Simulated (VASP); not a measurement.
# GaBiSe4 (I4/mmm) in VASP: single point with PBE

Aim: the single point of GaBiSe4 with PBE.

Everything below comes from runs of VASP 6.6.1. Logs are shortened: lines on timing, memory, paths and dates and some standing lists are left out, and cuts for length are marked.

**1. The cell of the first run**

The structure is tetragonal, space group I4/mmm (No. 139). The conventional cell has a = 5.466 Å, b = 5.466 Å, c = 10.817 Å, α = 90.00°, β = 90.00°, γ = 90.00°. Within 4.1 Å of Ga (site symmetry 4/mmm) lie 8 Se at 3.10 Å and 4 Bi at 3.87 Å. Within 4.1 Å of Bi (site symmetry 4/mmm) lie 8 Se at 3.10 Å and 4 Ga at 3.87 Å. Within 3.3 Å of Se (site symmetry 2mm) lie 2 Se at 2.48 to 2.93 Å and 2 Ga at 3.10 Å and 2 Bi at 3.10 Å.

The cell was generated, and may not be a known phase.

**2. Single point, PBE**

The input, INCAR:

```
SYSTEM = GaBiSe4
PREC = Accurate
ENCUT = 500
EDIFF = 1E-6
ISMEAR = 0
SIGMA = 0.15
LREAL = .FALSE.
LASPH = .TRUE.
NELM = 120
ALGO = Normal
ISIF = 2
LWAVE = .FALSE.
LCHARG = .FALSE.
GGA = PE
NBANDS = 35
GGA_COMPAT = .FALSE.
```

The input, KPOINTS:

```
regular mesh
0
G
  3 3 3
  0 0 0
```

The input, POSCAR:

```
GaBiSe4
1.0
   -2.7331300399      2.7331300399      5.4085132631
    2.7331300399     -2.7331300399      5.4085132631
    2.7331300399      2.7331300399     -5.4085132631
Ga Bi Se
1 1 4
Direct
    0.5000000000      0.5000000000      0.0000000000
    0.0000000000      0.0000000000      0.0000000000
    0.6354647601      0.1354647601      0.5000000000
    0.8645352399      0.3645352399      0.5000000000
    0.3645352399      0.8645352399      0.5000000000
    0.1354647601      0.6354647601      0.5000000000
```

Potentials or basis: VASP PAW PBE potentials, release 64 (Ga_d, Bi_d, Se).

Run with:

```console
cat potpaw_PBE.64/Ga_d/POTCAR potpaw_PBE.64/Bi_d/POTCAR potpaw_PBE.64/Se/POTCAR > POTCAR
mpirun -np 1 vasp_std > vasp.out
```

OUTCAR:

```text
SYSTEM = GaBiSe4
   PREC = Accurate
   ENCUT = 500
   EDIFF = 1E-6
   ISMEAR = 0
   LREAL = .FALSE.
   LASPH = .TRUE.
   NELM = 120
   ISIF = 2
   GGA = PE

 ion  position               nearest neighbor table
   1  0.500  0.500  0.000-
   2  0.000  0.000  0.000-   3 3.10   6 3.10   4 3.10   5 3.10   3 3.10   6 3.10   4 3.10   5 3.10

   3  0.635  0.135  0.500-   4 2.48   2 3.10   2 3.10
   4  0.865  0.365  0.500-   3 2.48   2 3.10   2 3.10
   5  0.365  0.865  0.500-   6 2.48   2 3.10   2 3.10
   6  0.135  0.635  0.500-   5 2.48   2 3.10   2 3.10

  LATTYP: Found a body centered tetragonal cell.
 ALAT       =     5.4662600798
 C/A-ratio  =     1.9788715444

  Lattice vectors:

 A1 = (  -2.7331300399,   2.7331300399,   5.4085132631)
 A2 = (   2.7331300399,  -2.7331300399,   5.4085132631)
 A3 = (   2.7331300399,   2.7331300399,  -5.4085132631)

Analysis of symmetry for initial positions (statically):
=====================================================================
 Subroutine PRICEL returns:
 Original cell was already a primitive cell.

 Routine SETGRP: Setting up the symmetry group for a
 body centered tetragonal supercell.

 Subroutine GETGRP returns: Found 16 space group operations
 (whereof 16 operations were pure point group operations)
 out of a pool of 16 trial point group operations.

The static configuration has the point symmetry D_4h.

Analysis of symmetry for dynamics (positions and initial velocities):
=====================================================================
 Subroutine PRICEL returns:
 Original cell was already a primitive cell.

 Routine SETGRP: Setting up the symmetry group for a
 body centered tetragonal supercell.

 Subroutine GETGRP returns: Found 16 space group operations
 (whereof 16 operations were pure point group operations)
 out of a pool of 16 trial point group operations.

The dynamic configuration has the point symmetry D_4h.

 Subroutine INISYM returns: Found 16 space group operations
 (whereof 16 operations are pure point group operations),
 and found     1 'primitive' translations

----------------------------------------------------------------------------------------

                                     Primitive cell

  volume of cell :     161.6064

  direct lattice vectors                    reciprocal lattice vectors
    -2.733130040  2.733130040  5.408513263     0.000000000  0.182940436  0.092446847
     2.733130040 -2.733130040  5.408513263     0.182940436  0.000000000  0.092446847
     2.733130040  2.733130040 -5.408513263     0.182940436  0.182940436  0.000000000

  length of vectors
     6.647707526  6.647707526  6.647707526     0.204972248  0.204972248  0.258716845

  position of ions in fractional coordinates (direct lattice)
     0.500000000  0.500000000  0.000000000
     0.000000000  0.000000000  0.000000000
     0.635464760  0.135464760  0.500000000
     0.864535240  0.364535240  0.500000000
     0.364535240  0.864535240  0.500000000
     0.135464760  0.635464760  0.500000000

  ion indices of the primitive-cell ions
   primitive index   ion index
                 1           1
                 2           2
                 3           3
                 4           4
                 5           5
                 6           6

----------------------------------------------------------------------------------------

 KPOINTS: regular mesh

Automatic generation of k-mesh.
 Grid dimensions read from file:
 generate k-points for:    3    3    3

 Generating k-lattice:

  Cartesian coordinates                     Fractional coordinates (reciprocal lattice)
     0.000000000  0.060980145  0.030815616     0.333333333  0.000000000 -0.000000000
     0.060980145  0.000000000  0.030815616     0.000000000  0.333333333 -0.000000000
     0.060980145  0.060980145  0.000000000     0.000000000  0.000000000  0.333333333

  Length of vectors
     0.068324083  0.068324083  0.086238948

  Shift w.r.t. Gamma in fractional coordinates (k-lattice)
     0.000000000  0.000000000  0.000000000

 Subroutine IBZKPT returns following result:
 ===========================================

 Found      6 irreducible k-points:

 Following reciprocal coordinates:
            Coordinates               Weight
  0.000000  0.000000  0.000000      1.000000
  0.333333  0.000000  0.000000      8.000000
  0.333333  0.333333  0.000000      8.000000
 -0.333333  0.333333  0.000000      4.000000
 -0.333333  0.333333  0.333333      4.000000
 -0.333333 -0.333333  0.333333      2.000000
   k-points           NKPTS =      6   k-points in BZ     NKDIM =      6   number of bands    NBANDS=     35
   number of dos      NEDOS =    301   number of ions     NIONS =      6
   total plane-waves  NPLWV = 110592
   dimension x,y,z NGX =    48 NGY =   48 NGZ =   48
   dimension x,y,z NGXF=    96 NGYF=   96 NGZF=   96
   ions per type =               1   1   4
   NGX,Y,Z   is equivalent  to a cutoff of  12.00, 12.00, 12.00 a.u.
   NGXF,Y,Z  is equivalent  to a cutoff of  24.01, 24.01, 24.01 a.u.
 SYSTEM =  GaBiSe4
   PREC   = accura    normal or accurate (medium, high low for compatibility)
   ISTART =      0    job   : 0-new  1-cont  2-samecut
   ICHARG =      2    charge: 1-file 2-atom 10-const
   ISPIN  =      1    spin polarized calculation?
   LNONCOLLINEAR =      F non collinear calculations
   LSORBIT =      F    spin-orbit coupling
   LASPH  =      T    aspherical Exc in radial PAW
   ENCUT  =  500.0 eV  36.75 Ry    6.06 a.u.  12.12 12.12 12.12*2*pi/ulx,y,z
   NELM   =    120;   NELMIN=  2; NELMDL= -5     # of ELM steps
   EDIFF  = 0.1E-05   stopping-criterion for ELM
   LREAL  =      F    real-space projection
[... 7 lines left out ...]
   TEBEG  =    0.0;   TEEND  =   0.0 temperature during run
   PSTRESS=    0.0 pullay stress
   NELECT =      52.0000    total number of electrons
   NUPDOWN=      -1.0000    fix difference up-down
   EMIN   =  10.00;   EMAX   =-10.00  energy-range for DOS
   EFERMI =   0.00;   METHOD = LEGACY
   ISMEAR =     0;   SIGMA  =   0.15  broadening in eV -4-tet -1-fermi 0-gaus
   EFERMI_NEDOS =   21; number of points for ismear=-14 and -15
   IALGO  =     38    algorithm
   IMIX   =      4    mixing-type and parameters
     AMIX     =   0.40;   BMIX     =  1.00
     AMIX_MAG =   1.60;   BMIX_MAG =  1.00
  volume/ion in A,a.u.               =      26.93       181.76
  Fermi-wavevector in a.u.,A,eV,Ry     =   1.121820  2.119932 17.122657  1.258480
  Thomas-Fermi vector in A             =   2.258476
   LORBIT       =      0    0 simple, 1 ext, 2 COOP (PROOUT), +10 PAW based schemes
   GGA     = PE    functional components
   LHFCALC =     F    Hartree Fock is set to
   AEXX    =    0.0000 exact exchange contribution
   IVDW    =     0    specifies the selected vdW correction
   LEPSILON=     F    determine dielectric tensor
   LRPA    =     F    only Hartree local field effects (RPA)
 non-spin polarized calculation
 Gauss-broadening in eV      SIGMA  =   0.15
  energy-cutoff  :      500.00
  volume of cell :      161.61
 maximum number of plane-waves:      4124
   NGX = 25   NGY = 25   NGZ = 25

 number of electron      52.0000010 magnetization

 Free energy of the ion-electron system (eV)
  ---------------------------------------------------
  ext. energy  EPLUGINS =         0.00000000
  ---------------------------------------------------
  free energy    TOTEN  =       -21.26223371 eV

  energy without entropy =      -21.23769522  energy(sigma->0) =      -21.24996446

 E-fermi :   3.6820     XC(G=0):  -9.3053

 val. band max:        3.6415014949   @ k =   0.0000   0.0000   0.0000
 cond. band min:       4.0243835253   @ k =   0.0000   0.0000   0.0000
 fundamental gap:      0.3828820303
 Fermi energy:         3.6819800923

 k-point     1 :       0.0000    0.0000    0.0000
  band No.  band energies     occupation
      1     -19.5390      2.00000
      2     -19.5259      2.00000
      3     -19.4945      2.00000
      4     -19.4945      2.00000
      5     -19.4944      2.00000
      6     -10.9221      2.00000
[... 27 lines left out ...]
     34       8.9794      0.00000
     35       9.0134      0.00000

 k-point     2 :       0.3333    0.0000    0.0000
  band No.  band energies     occupation
      1     -19.5368      2.00000
      2     -19.5261      2.00000
      3     -19.4958      2.00000
      4     -19.4945      2.00000
      5     -19.4939      2.00000
      6     -10.5624      2.00000
[... 27 lines left out ...]
     34       8.3803      0.00000
     35       9.6434      0.00000

 k-point     3 :       0.3333    0.3333    0.0000
  band No.  band energies     occupation
      1     -19.5345      2.00000
      2     -19.5264      2.00000
      3     -19.4958      2.00000
      4     -19.4957      2.00000
      5     -19.4934      2.00000
      6     -10.3951      2.00000
[... 27 lines left out ...]
     34       8.4032      0.00000
     35      10.3087      0.00000

 k-point     4 :      -0.3333    0.3333    0.0000
  band No.  band energies     occupation
      1     -19.5344      2.00000
      2     -19.5264      2.00000
      3     -19.4959      2.00000
      4     -19.4956      2.00000
      5     -19.4934      2.00000
      6     -10.4764      2.00000
[... 27 lines left out ...]
     34       8.8085      0.00000
     35       9.5111      0.00000

 k-point     5 :      -0.3333    0.3333    0.3333
  band No.  band energies     occupation
      1     -19.5369      2.00000
      2     -19.5262      2.00000
      3     -19.4958      2.00000
      4     -19.4944      2.00000
      5     -19.4939      2.00000
      6     -10.4465      2.00000
[... 27 lines left out ...]
     34       8.7829      0.00000
     35      10.3501      0.00000

 k-point     6 :      -0.3333   -0.3333    0.3333
  band No.  band energies     occupation
      1     -19.5392      2.00000
      2     -19.5259      2.00000
      3     -19.4945      2.00000
      4     -19.4945      2.00000
      5     -19.4944      2.00000
      6     -10.4689      2.00000
[... 27 lines left out ...]
     34       9.2260      0.00000
     35       9.2260      0.00000

------------------------ aborting loop because EDIFF is reached ----------------------------------------

  FORCE on cell =-STRESS in cart. coord.  units (eV):
  Direction    XX          YY          ZZ          XY          YZ          ZX
  --------------------------------------------------------------------------------------
  -------------------------------------------------------------------------------------
  Total        0.0108187      0.0108187      0.0193742      0.0000000     -0.0000000      0.0000000
  in kB        0.1072578      0.1072578      0.1920771      0.0000000     -0.0000000      0.0000000
  external PRESSURE =       0.1355309 kB  Pullay stress =       0.0000000 kB

 VOLUME and BASIS-vectors are now :
 -----------------------------------------------------------------------------
  energy-cutoff  :      500.00
  volume of cell :      161.61
      direct lattice vectors                 reciprocal lattice vectors
    -2.733130040  2.733130040  5.408513263     0.000000000  0.182940436  0.092446847
     2.733130040 -2.733130040  5.408513263     0.182940436  0.000000000  0.092446847
     2.733130040  2.733130040 -5.408513263     0.182940436  0.182940436  0.000000000

 POSITION                                       TOTAL-FORCE (eV/Angst)
 -----------------------------------------------------------------------------------
      0.00000      0.00000      5.40851        -0.000000     -0.000000      0.000000
      0.00000      0.00000      0.00000        -0.000000     -0.000000      0.000000
      0.00000      2.73313      1.46533         0.000000     -0.000000      0.047628
      0.00000      2.73313      3.94319         0.000000     -0.000000     -0.047628
      2.73313      0.00000      3.94319        -0.000000      0.000000     -0.047628
      2.73313      0.00000      1.46533        -0.000000      0.000000      0.047628
 -----------------------------------------------------------------------------------
    total drift:                               -0.000000     -0.000000      0.000000

  FREE ENERGIE OF THE ION-ELECTRON SYSTEM (eV)
  ---------------------------------------------------
  free  energy   TOTEN  =       -21.2622337052 eV

  energy  without entropy=      -21.2376952159  energy(sigma->0) =      -21.24996446
```

Wall time 69 s (1 thread of AMD EPYC (Zen 3), shared host); peak memory 0.29 GiB.

Results:

* Free energy: -21.2622 eV
* Pressure: 0.0 GPa
* Largest force: 0.048 eV/Å
* Band gap on the k mesh: zero (bands 26 and 27 overlap by 0.07 eV)

Forces on the atoms (eV/Å):
```
Ga   0.000  0.000  0.000
Bi   0.000  0.000  0.000
Se   0.000  0.000  0.048
Se   0.000  0.000 -0.048
Se   0.000  0.000 -0.048
Se   0.000  0.000  0.048
```

Caveat: the k points lie up to 0.43 Å⁻¹ apart; spin-orbit coupling is left out, which moves the levels of the heavy elements.

The gap in the log of VASP goes by the Fermi energy; the results here count the filled bands.